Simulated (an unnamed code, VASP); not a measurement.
**One calculation of Sc, two programs**

INCAR

```
SYSTEM = Sc
PREC = Accurate
ENCUT = 520
EDIFF = 1E-7
ISMEAR = -1
SIGMA = 0.08
LREAL = .False.
LASPH = .True.
NELM = 80
ALGO = Normal
ISIF = 2
LWAVE = .False.
LCHARG = .True.
GGA = PE
LELF = .True.
LVHAR = .True.
NBANDS = 18
```

Contents of KPOINTS:

```
regular mesh
0
Gamma
  12 12 12
  0 0 0
```

File POSCAR:

```
Sc
1.0
    0.0000000000      3.0825658189      3.0825658189
    3.0825658189      0.0000000000      3.0825658189
    3.0825658189      3.0825658189      0.0000000000
Sc
2
Direct
   -0.1250000000     -0.1250000000     -0.1250000000
    0.1250000000      0.1250000000      0.1250000000
```

Input for the unnamed code:

```yaml
crystal:
  lattice:
    - [0.0, 3.0825658189, 3.0825658189]
    - [3.0825658189, 0.0, 3.0825658189]
    - [3.0825658189, 3.0825658189, 0.0]
  atoms:
    - { symbol: Sc, position: [-0.125, -0.125, -0.125] }
    - { symbol: Sc, position: [0.125, 0.125, 0.125] }
kpoints:
  mp_grid: { grid: [12, 12, 12] }
scf:
  occupations: { method: fermi_dirac, width: 0.08 }
hamiltonian:
  xc: pbe
  pseudopotentials: { kind: all_electron, lapw: { basis_error: 0.001 } }
output:
  forces: true
  stress: true
  eigenvalues: true
  populations: true
```

Change from the starting cell: volume scaled by 0.84, LAPW.

Alike in both runs: task single point; functional PBE; k mesh 12 × 12 × 12; occupations fermi-dirac, width 0.08 eV; no spin polarisation.

```csv
,VASP,unnamed code
version,VASP 6.6.1,unnamed code
potentials or method,"VASP PAW PBE potentials, release 64 (Sc_sv), cutoff 520 eV","all-electron LAPW, scalar-relativistic"
```

|  | VASP | unnamed code | unnamed code less VASP |
| --- | --- | --- | --- |
| pressure (GPa) | 2.5 | 2.4 | -0.06 |

The unnamed code ran all-electron here, and VASP with PAW potentials.

How long it took:

- unnamed code: 8.2 s of wall time on 1 thread of an Intel Xeon 6975P-C (Granite Rapids), started by `dft run input.yaml --threads 1 --pin off --max-ram 2048MiB --backend cpu --events-out ev --progress --plain --runs-dir out`.

Each run was timed once on a shared host, so it is rough. A run may also have computed things that aren't shown. The unnamed code was a development build.
